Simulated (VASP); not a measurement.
## Si: single point with LDA

Crystal: Si.

```xyz
2
Lattice="0.0000 2.7008 2.7008 2.7008 0.0000 2.7008 2.7008 2.7008 0.0000" Properties=species:S:1:pos:R:3 pbc="T T T"
Si    2.7008    2.7008    2.7008
Si    4.0511    4.0511    4.0511
```

```yaml
Program: VASP 6.6.1
Task: single point
Functional: LDA
Potentials_or_basis: VASP PAW LDA potentials, release 64 (Si)
Cutoff: 500 eV
k_mesh: 10 × 10 × 10
Occupations: gaussian, width 0.02 eV
Spin: no spin polarisation
```

```yaml
Pressure: 0.1 GPa
Band_gap_on_the_k_mesh: 0.45 eV (least direct gap 2.53 eV)
```

Levels at points of the mesh, in eV from the valence-band top:
| k point | band 2 | band 3 | band 4 | band 5 | band 6 | band 7 |
| --- | --- | --- | --- | --- | --- | --- |
| (0.00, 0.00, 0.00) | 0.00 | 0.00 | 0.00 | 2.53 | 2.53 | 2.53 |
| (0.50, 0.00, 0.00) | -7.07 | -1.21 | -1.21 | 1.49 | 3.29 | 3.29 |
| (0.50, 0.50, 0.00) | -7.87 | -2.90 | -2.90 | 0.57 | 0.57 | 10.12 |

It took 12 s on 1 thread of Intel(R) Xeon(R) Processor (Emerald Rapids), on a shared host, peak memory 0.14 GiB.

A k mesh can miss the band edges. LDA gaps usually lie below the measured ones, often by a third to a half.
